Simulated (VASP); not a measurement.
# Ir (Fm-3m) in VASP: further runs

Ir is run at these levels: LDA; tasks: single point.

Everything below comes from runs of VASP 6.6.1. Logs are shortened: lines on timing, memory, paths and dates and some standing lists are left out, and cuts for length are marked.

### 1 The cell of the first run

Symmetry: Fm-3m, No. 225, cubic system. Conventional cell: a = 3.653 Å, b = 3.653 Å, c = 3.653 Å, α = 90.00°, β = 90.00°, γ = 90.00°. Within 3.4 Å of Ir (site symmetry m-3m) lie 12 Ir at 2.58 Å.

### 2 Single point, LDA, collinear spin (12.18 Å³/atom)

Input file INCAR:

```
SYSTEM = Ir
ALGO     = Normal         ! electronic algorithm
EDIFF    = 1E-6           ! SCF threshold, eV
ENCUT    = 560            ! plane-wave cutoff, eV
GGA      = CA             ! functional
GGA_COMPAT= .False.      
ISIF     = 2              ! what is computed and relaxed
ISMEAR   = -1             ! smearing method
ISPIN    = 2              ! spin polarisation
LASPH    = .True.         ! aspherical terms in the spheres
LCHARG   = .False.        ! write CHGCAR
LMAXMIX  = 4              ! l up to which the mixer works
LORBIT   = 11             ! projections on sites
LREAL    = .False.        ! projectors in reciprocal space
LWAVE    = .False.        ! write WAVECAR
MAGMOM   = 1              ! initial moments
NBANDS   = 18             ! bands
NELM     = 200            ! most SCF steps
PREC     = Accurate       ! precision mode
SIGMA    = 0.05           ! smearing width, eV
```

Input file KPOINTS:

```
k-points
0
Gamma
  23 23 23
  0 0 0
```

Input file POSCAR:

```
Ir
1.0
    0.0000000000      1.8263238742      1.8263238742
    1.8263238742      0.0000000000      1.8263238742
    1.8263238742      1.8263238742      0.0000000000
Ir
1
Direct
    0.0000000000      0.0000000000      0.0000000000
```

Potentials or basis: VASP PAW LDA potentials, release 64 (Ir_sv_GW).

Run with:

```sh
$ cat potpaw_LDA.64/Ir_sv_GW/POTCAR > POTCAR
$ mpirun -np 1 vasp_std > vasp.out
```

OUTCAR:

```text
SYSTEM = Ir
   EDIFF = 1E-6
   ENCUT = 560
   GGA = CA
   ISIF = 2
   ISMEAR = -1
   ISPIN = 2
   LASPH = .True.
   LORBIT = 11
   LREAL = .False.
   NELM = 200
   PREC = Accurate

 ion  position               nearest neighbor table
   1  0.000  0.000  0.000-

  LATTYP: Found a face centered cubic cell.
 ALAT       =     3.6526477484

  Lattice vectors:

 A1 = (   0.0000000000,   1.8263238742,   1.8263238742)
 A2 = (   1.8263238742,   0.0000000000,   1.8263238742)
 A3 = (   1.8263238742,   1.8263238742,   0.0000000000)

Analysis of symmetry for initial positions (statically):
=====================================================================
 Subroutine PRICEL returns:
 Original cell was already a primitive cell.

 Routine SETGRP: Setting up the symmetry group for a
 face centered cubic supercell.

 Subroutine GETGRP returns: Found 48 space group operations
 (whereof 48 operations were pure point group operations)
 out of a pool of 48 trial point group operations.

The static configuration has the point symmetry O_h .

Analysis of symmetry for dynamics (positions and initial velocities):
=====================================================================
 Subroutine PRICEL returns:
 Original cell was already a primitive cell.

 Routine SETGRP: Setting up the symmetry group for a
 face centered cubic supercell.

 Subroutine GETGRP returns: Found 48 space group operations
 (whereof 48 operations were pure point group operations)
 out of a pool of 48 trial point group operations.

The dynamic configuration has the point symmetry O_h .

Analysis of structural, dynamic, and magnetic symmetry:
=====================================================================
 Subroutine PRICEL returns:
 Original cell was already a primitive cell.

 Routine SETGRP: Setting up the symmetry group for a
 face centered cubic supercell.

 Subroutine GETGRP returns: Found 48 space group operations
 (whereof 48 operations were pure point group operations)
 out of a pool of 48 trial point group operations.

The overall configuration has the point symmetry O_h .

 Subroutine INISYM returns: Found 48 space group operations
 (whereof 48 operations are pure point group operations),
 and found     1 'primitive' translations

----------------------------------------------------------------------------------------

                                     Primitive cell

  volume of cell :      12.1833

  direct lattice vectors                    reciprocal lattice vectors
     0.000000000  1.826323874  1.826323874    -0.273774004  0.273774004  0.273774004
     1.826323874  0.000000000  1.826323874     0.273774004 -0.273774004  0.273774004
     1.826323874  1.826323874  0.000000000     0.273774004  0.273774004 -0.273774004

  length of vectors
     2.582811992  2.582811992  2.582811992     0.474190485  0.474190485  0.474190485

  position of ions in fractional coordinates (direct lattice)
     0.000000000  0.000000000  0.000000000

  ion indices of the primitive-cell ions
   primitive index   ion index
                 1           1

----------------------------------------------------------------------------------------

 KPOINTS: k-points

Automatic generation of k-mesh.
 Grid dimensions read from file:
 generate k-points for:   23   23   23

 Generating k-lattice:

  Cartesian coordinates                     Fractional coordinates (reciprocal lattice)
    -0.011903218  0.011903218  0.011903218     0.043478261  0.000000000  0.000000000
     0.011903218 -0.011903218  0.011903218     0.000000000  0.043478261  0.000000000
     0.011903218  0.011903218 -0.011903218     0.000000000  0.000000000  0.043478261

  Length of vectors
     0.020616978  0.020616978  0.020616978

  Shift w.r.t. Gamma in fractional coordinates (k-lattice)
     0.000000000  0.000000000  0.000000000

 Subroutine IBZKPT returns following result:
 ===========================================

 Found    364 irreducible k-points:

 Following reciprocal coordinates:
            Coordinates               Weight
  0.000000  0.000000  0.000000      1.000000
  0.043478  0.000000  0.000000      8.000000
  0.086957  0.000000  0.000000      8.000000
  0.130435  0.000000  0.000000      8.000000
  0.173913  0.000000  0.000000      8.000000
  0.217391  0.000000  0.000000      8.000000
[... 16 lines left out ...]
  0.478261  0.043478  0.000000     24.000000
 -0.478261  0.043478  0.000000     24.000000
 [... further k-points ...]
   k-points           NKPTS =    364   k-points in BZ     NKDIM =    364   number of bands    NBANDS=     18
   number of dos      NEDOS =    301   number of ions     NIONS =      1
   total plane-waves  NPLWV =   8000
   dimension x,y,z NGX =    20 NGY =   20 NGZ =   20
   dimension x,y,z NGXF=    40 NGYF=   40 NGZF=   40
   ions per type =               1
   NGX,Y,Z   is equivalent  to a cutoff of  12.87, 12.87, 12.87 a.u.
   NGXF,Y,Z  is equivalent  to a cutoff of  25.75, 25.75, 25.75 a.u.
 SYSTEM =  Ir
   PREC   = accura    normal or accurate (medium, high low for compatibility)
   ISTART =      0    job   : 0-new  1-cont  2-samecut
   ICHARG =      2    charge: 1-file 2-atom 10-const
   ISPIN  =      2    spin polarized calculation?
   LNONCOLLINEAR =      F non collinear calculations
   LSORBIT =      F    spin-orbit coupling
   LASPH  =      T    aspherical Exc in radial PAW
   ENCUT  =  560.0 eV  41.16 Ry    6.42 a.u.   4.98  4.98  4.98*2*pi/ulx,y,z
   NELM   =    200;   NELMIN=  2; NELMDL= -5     # of ELM steps
   EDIFF  = 0.1E-05   stopping-criterion for ELM
   LREAL  =      F    real-space projection
   EDIFFG = 0.1E-04   stopping-criterion for IOM
   NSW    =      0    number of steps for IOM
   IBRION =     -1    ionic relax: 0-MD 1-quasi-New 2-CG
   NFREE  =      0    steps in history (QN), initial steepest desc. (CG)
   ISIF   =      2    stress and relaxation
   ISYM   =      2    0-nonsym 1-usesym 2-fastsym
   POTIM  = 0.5000    time-step for ionic-motion
   TEBEG  =    0.0;   TEEND  =   0.0 temperature during run
   PSTRESS=    0.0 pullay stress
   NELECT =      17.0000    total number of electrons
   NUPDOWN=      -1.0000    fix difference up-down
   EMIN   =  10.00;   EMAX   =-10.00  energy-range for DOS
   EFERMI =   0.00;   METHOD = LEGACY
   ISMEAR =    -1;   SIGMA  =   0.05  broadening in eV -4-tet -1-fermi 0-gaus
   EFERMI_NEDOS =   21; number of points for ismear=-14 and -15
   IALGO  =     38    algorithm
   IMIX   =      4    mixing-type and parameters
     AMIX     =   0.40;   BMIX     =  1.00
     AMIX_MAG =   1.60;   BMIX_MAG =  1.00
  volume/ion in A,a.u.               =      12.18        82.22
  Fermi-wavevector in a.u.,A,eV,Ry     =   1.829378  3.457022 45.533559  3.346622
  Thomas-Fermi vector in A             =   2.884068
   LORBIT       =     11    0 simple, 1 ext, 2 COOP (PROOUT), +10 PAW based schemes
   GGA     = CA    functional components
   LHFCALC =     F    Hartree Fock is set to
   AEXX    =    0.0000 exact exchange contribution
   IVDW    =     0    specifies the selected vdW correction
   LEPSILON=     F    determine dielectric tensor
   LRPA    =     F    only Hartree local field effects (RPA)
 spin polarized calculation
  energy-cutoff  :      560.00
  volume of cell :       12.18
 maximum number of plane-waves:       378
   NGX =  9   NGY =  9   NGZ =  9

 number of electron      17.0000000 magnetization      -0.0000210

 number of electron      17.0000000 magnetization       0.0000289

 Free energy of the ion-electron system (eV)
  ---------------------------------------------------
  ext. energy  EPLUGINS =         0.00000000
  ---------------------------------------------------
  free energy    TOTEN  =       -10.57141885 eV

  energy without entropy =      -10.56629553  energy(sigma->0) =      -10.56885719

 E-fermi :  15.7688     XC(G=0): -15.7576

 val. band max:       15.7475418397   @ k =  -0.3043   0.3478   0.0435
 cond. band min:      15.7702007135   @ k =  -0.2609   0.3043   0.1304
 fundamental gap:      0.0226588738
 Fermi energy:        15.7688152559

 spin component 1

 k-point     1 :       0.0000    0.0000    0.0000
  band No.  band energies     occupation
      1     -77.2396      1.00000
      2     -33.7041      1.00000
      3     -33.7041      1.00000
      4     -33.7041      1.00000
      5       3.0757      1.00000
      6      10.9019      1.00000
[... 10 lines left out ...]
     17      54.1290      0.00000
     18      54.1290      0.00000

 k-point     2 :       0.0435    0.0000    0.0000
  band No.  band energies     occupation
      1     -77.2371      1.00000
      2     -33.7306      1.00000
      3     -33.7076      1.00000
      4     -33.7076      1.00000
      5       3.1768      1.00000
      6      10.8420      1.00000
[... 10 lines left out ...]
     17      53.4662      0.00000
     18      53.4662      0.00000
[... 442 lines left out ...]
 k-point    24 :      -0.4783    0.0435    0.0000
  band No.  band energies     occupation
      1     -77.1050      1.00000
      2     -35.0429      1.00000
      3     -33.9077      1.00000
      4     -33.8928      1.00000
      5       6.0826      1.00000
      6      10.6701      1.00000
[... 10 lines left out ...]
     17      49.5829      0.00000
     18      53.6873      0.00000

 [... further k-points ...]

 spin component 2

 k-point     1 :       0.0000    0.0000    0.0000
  band No.  band energies     occupation
      1     -77.2398      1.00000
      2     -33.7042      1.00000
      3     -33.7042      1.00000
      4     -33.7042      1.00000
      5       3.0758      1.00000
      6      10.9018      1.00000
[... 10 lines left out ...]
     17      54.1290      0.00000
     18      54.1290      0.00000

 k-point     2 :       0.0435    0.0000    0.0000
  band No.  band energies     occupation
      1     -77.2373      1.00000
      2     -33.7308      1.00000
      3     -33.7077      1.00000
      4     -33.7077      1.00000
      5       3.1768      1.00000
      6      10.8420      1.00000
[... 10 lines left out ...]
     17      53.4662      0.00000
     18      53.4662      0.00000
[... 442 lines left out ...]
 k-point    24 :      -0.4783    0.0435    0.0000
  band No.  band energies     occupation
      1     -77.1053      1.00000
      2     -35.0430      1.00000
      3     -33.9078      1.00000
      4     -33.8929      1.00000
      5       6.0826      1.00000
      6      10.6701      1.00000
[... 10 lines left out ...]
     17      49.5829      0.00000
     18      53.6873      0.00000

 [... further k-points ...]

------------------------ aborting loop because EDIFF is reached ----------------------------------------

  FORCE on cell =-STRESS in cart. coord.  units (eV):
  Direction    XX          YY          ZZ          XY          YZ          ZX
  --------------------------------------------------------------------------------------
  -------------------------------------------------------------------------------------
  Total        5.3847603      5.3847603      5.3847603      0.0000000      0.0000000      0.0000000
  in kB      708.1309464    708.1309464    708.1309464      0.0000000      0.0000000      0.0000000
  external PRESSURE =     708.1309464 kB  Pullay stress =       0.0000000 kB

 VOLUME and BASIS-vectors are now :
 -----------------------------------------------------------------------------
  energy-cutoff  :      560.00
  volume of cell :       12.18
      direct lattice vectors                 reciprocal lattice vectors
     0.000000000  1.826323874  1.826323874    -0.273774004  0.273774004  0.273774004
     1.826323874  0.000000000  1.826323874     0.273774004 -0.273774004  0.273774004
     1.826323874  1.826323874  0.000000000     0.273774004  0.273774004 -0.273774004

 POSITION                                       TOTAL-FORCE (eV/Angst)
 -----------------------------------------------------------------------------------
      0.00000      0.00000      0.00000        -0.000000      0.000000     -0.000000
 -----------------------------------------------------------------------------------
    total drift:                                0.000000      0.000000      0.000000

  FREE ENERGIE OF THE ION-ELECTRON SYSTEM (eV)
  ---------------------------------------------------
  free  energy   TOTEN  =       -10.5714188526 eV

  energy  without entropy=      -10.5662955264  energy(sigma->0) =      -10.56885719

 total charge

# of ion       s       p       d       f       tot
--------------------------------------------------
    1        4.133   6.156   6.465   0.043  16.797

 magnetization (x)

# of ion       s       p       d       f       tot
--------------------------------------------------
    1        0.000   0.000  -0.000   0.000   0.000
```

Wall time 2.2 min (1 thread of Intel Xeon 6975P-C (Granite Rapids), shared host); peak memory 0.24 GiB.

What came out:

```
Free energy                                           : -10.5714 eV
Pressure                                              : 70.8 GPa
Net moment                                            : 0.00 μB per cell
Valence electrons inside the program's atomic spheres : Ir 16.80
```

Caveat: the cell stands under pressure; spin-orbit coupling is left out, which moves the levels of the heavy elements.

### 3 Single point, LDA (14.40 Å³/atom)

This run uses another cell than the first one, of 14.40 Å³/atom.

Input file INCAR:

```
SYSTEM = Ir
PREC = Accurate ; ENCUT = 500
EDIFF = 1E-6 ; ISMEAR = -1
SIGMA = 0.1 ; LREAL = .False.
LASPH = .True. ; NELM = 120
ALGO = Normal ; ISIF = 2
LWAVE = .False. ; LCHARG = .True.
LELF = .True. ; LVHAR = .True.
NBANDS = 10 ; GGA_COMPAT = .False.
```

Input file KPOINTS:

```
regular mesh
0
Gamma
  23 23 23
  0 0 0
```

Input file POSCAR:

```
Ir
1.0
    0.0000000000      1.9311758118      1.9311758118
    1.9311758118      0.0000000000      1.9311758118
    1.9311758118      1.9311758118      0.0000000000
Ir
1
Direct
    0.0000000000      0.0000000000      0.0000000000
```

Potentials or basis: VASP PAW LDA potentials, release 64 (Ir).

Run with:

```sh
$ cat potpaw_LDA.64/Ir/POTCAR > POTCAR
$ mpirun -np 1 vasp_std > vasp.out
```

Wall time 24 s (1 thread of Intel Xeon (Emerald Rapids), shared host); peak memory 0.17 GiB.

The run converged. Its results:

* Free energy: -10.3228 eV
* Pressure: -12.4 GPa
* Band gap on the k mesh: zero (an odd number of electrons rules out a gap without spin polarisation)

Levels at points of the mesh, in eV from the Fermi level:
| k point | band 1 | band 2 | band 3 | band 4 | band 5 | band 6 | band 7 | band 8 |
| --- | --- | --- | --- | --- | --- | --- | --- | --- |
| (0.00, 0.00, 0.00) | -10.88 | -3.78 | -3.78 | -3.78 | -1.13 | -1.13 | 14.41 | 19.84 |

Caveat: the cell stands under tension; spin-orbit coupling is left out, which moves the levels of the heavy elements.

(Continued in part 2 of 2.)

The gap in the log of VASP goes by the Fermi energy; the results here count the filled bands.